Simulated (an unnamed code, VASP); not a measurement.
**CsTl: VASP beside the unnamed code**

```
Cs Tl
1.0
     4.90818    0.00000    0.00000
    -2.45409    4.25061    0.00000
     0.00000    0.00000    7.86028
Cs Tl
2 2
Direct
  0.33333 0.66667 0.00000
  0.66667 0.33333 0.50000
  0.33333 0.66667 0.38210
  0.66667 0.33333 0.88210
```

Alike in both runs: task relaxation of cell and atoms; functional PBE; k mesh 6 × 6 × 2; occupations gaussian, width 0.1 eV; no spin polarisation.

|  | VASP | unnamed code |
| --- | --- | --- |
| version | VASP 6.6.1 | unnamed code |
| potentials or method | VASP PAW PBE potentials, release 64 (Cs_sv, Tl_d) | scalar-relativistic, plane waves, PAW |
| plane-wave cutoff (eV) | 600 | 420 |
| valence electrons in the cell | 44 | 44 |

```tsv
	VASP	unnamed code	unnamed code less VASP
gap on the k mesh at the Fermi level, each at its own relaxed structure (eV)	none	none	-
relaxed volume (Å³/atom)	83.93	53.50	-30.432
relaxed length of the cell vector where the two differ most in proportion (Å)	9.945	13.581	+3.6367
```

A gap of «none» marks a metal or a gap that the smearing closes. One of these differences is far larger than is usual between the two programs; its cause wasn't traced.

The k mesh is coarse, so the values compare programs but aren't converged. Spin-orbit coupling is off throughout. Noted on VASP's run: the volume moved by over 15 %.

Time and hardware:

- unnamed code: 210 s of wall time on 1 thread of an Arm Neoverse V1, started by `dft run input.yaml --threads 1 --pin off --max-ram 2560MiB --backend cpu --events-out ev --progress --plain --runs-dir out`.

Each run was timed once on a shared host, so it is rough. The unnamed code's time covers its whole relaxation, of 24 steps. The unnamed code was a development build. These times show the scale of the cost.
